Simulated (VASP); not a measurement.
Input of a VASP 6.6.1 run:

File POSCAR:

```
CdF2
1.0
    0.0000000000      2.6940000000      2.6940000000
    2.2899000000      0.0000000000      2.6940000000
    2.2899000000      2.6940000000      0.0000000000
Cd F
1 2
Direct
    0.0000000000      0.0000000000      0.0000000000
    0.2500000000      0.2500000000      0.2500000000
    0.7500000000      0.7500000000      0.7500000000
```

File INCAR.step1:

```
ALGO     = Normal         # electronic algorithm
EDIFF    = 1E-5           # SCF threshold, eV
ENCUT    = 770            # plane-wave cutoff, eV
GGA      = PE             # functional
GGA_COMPAT= False        
ISMEAR   = 0              # smearing method
LASPH    = True           # aspherical terms in the spheres
LCHARG   = False          # write CHGCAR
LREAL    = False          # projectors in reciprocal space
LWAVE    = True           # write WAVECAR
NBANDS   = 24             # bands
NELM     = 120            # most SCF steps
PREC     = Accurate       # precision mode
SIGMA    = 0.05           # smearing width, eV
```

The input INCAR.step2:

```
ALGO     = Normal         # electronic algorithm
EDIFF    = 1E-6           # SCF threshold, eV
ENCUT    = 770            # plane-wave cutoff, eV
GGA_COMPAT= False        
ISIF     = 2              # what is computed and relaxed
ISMEAR   = 0              # smearing method
ISTART   = 1            
LASPH    = True           # aspherical terms in the spheres
LCHARG   = False          # write CHGCAR
LMIXTAU  = True         
LREAL    = False          # projectors in reciprocal space
LWAVE    = False          # write WAVECAR
METAGGA  = R2SCAN         # meta-GGA
NBANDS   = 24             # bands
NELM     = 120            # most SCF steps
PREC     = Accurate       # precision mode
SIGMA    = 0.05           # smearing width, eV
```

The input KPOINTS:

```
k-points
0
Gamma
  8 8 8
```

Potentials or basis: VASP PAW PBE potentials, release 64 (Cd_sv_GW, F).

Launch:

```sh
$ cat potpaw_PBE.64/Cd_sv_GW/POTCAR potpaw_PBE.64/F/POTCAR > POTCAR
$ cp INCAR.step1 INCAR
$ mpirun -np 1 vasp_std > vasp.out
$ cp INCAR.step2 INCAR
$ mpirun -np 1 vasp_std > vasp.out
```

**Question.** Estimate the pressure.

**Answer.** 26.3 GPa.

**Question.** Predict the band gap on the k mesh.

**Answer.** 3.61 eV (least direct gap 4.23 eV).

Stress tensor (GPa, compression positive):
```
43.20  0.00  0.00
 0.00 17.85  0.00
 0.00  0.00 17.85
```

Caveat: the cell differs from its parent crystal (strain -0.1500 x Voigt [1, 0, 0, 0, 0, 0]); the stress differs along the axes, from 18 to 43 GPa; the PAW data sets were made with another functional, which shifts forces and pressure a little. A k mesh can miss the band edges.

Time and hardware: the r2SCAN single point behind this (3 atoms in its input) took 1.8 min (wall time) on one MPI rank of Intel Xeon 6975P-C (Granite Rapids). The host was shared with other jobs.
